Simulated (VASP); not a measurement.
Input of a VASP 6.6.1 run:

The input INCAR:

```
SYSTEM = Ga2PtS4
PREC = Accurate
ENCUT = 500
EDIFF = 1E-6
ISMEAR = 0
SIGMA = 0.15
LREAL = .False.
LASPH = .True.
NELM = 120
ALGO = Normal
ISIF = 2
LWAVE = .False.
LCHARG = .False.
GGA = PE
NBANDS = 39
GGA_COMPAT = .False.
```

Contents of KPOINTS:

```
Automatic mesh
0
Gamma
  3 3 2
  0 0 0
```

POSCAR

```
Ga2PtS4
1.0
    5.4507391576      0.0000000000      0.0000000000
    0.0000000000      5.4507391576      0.0000000000
    0.0000000000      0.0000000000      8.9988412191
Ga Pt S
2 1 4
Direct
    0.5000000000      0.5000000000      0.6377941156
    0.5000000000      0.5000000000      0.3622058844
    0.5000000000      0.5000000000      0.0000000000
    0.7031836648      0.7031836648      0.1852847370
    0.2968163352      0.2968163352      0.1852847370
    0.7031836648      0.2968163352      0.8147152630
    0.2968163352      0.7031836648      0.8147152630
```

Potentials or basis: VASP PAW PBE potentials, release 64 (Ga_d, Pt, S).

The run is started by

```sh
$ cat potpaw_PBE.64/Ga_d/POTCAR potpaw_PBE.64/Pt/POTCAR potpaw_PBE.64/S/POTCAR > POTCAR
$ mpirun -np 1 vasp_std > vasp.out
```

(1) Predict the largest force.

(2) What does it give for the band gap on the k mesh?

(3) Predict the pressure.

Results:

(1) 0.029 eV/Å.

(2) 0.43 eV (least direct gap 0.52 eV).

(3) 0.3 GPa.

Caveat: spin-orbit coupling is left out, which moves the levels of the heavy elements; this functional lacks dispersion, which binds layers or chains, so the pressure and a relaxed spacing across them are unreliable.

Run time: the PBE single point behind this (7 atoms in its input) took 77 s of wall time on one MPI rank of Intel Xeon 8481C. The host was shared, so the time is rough.
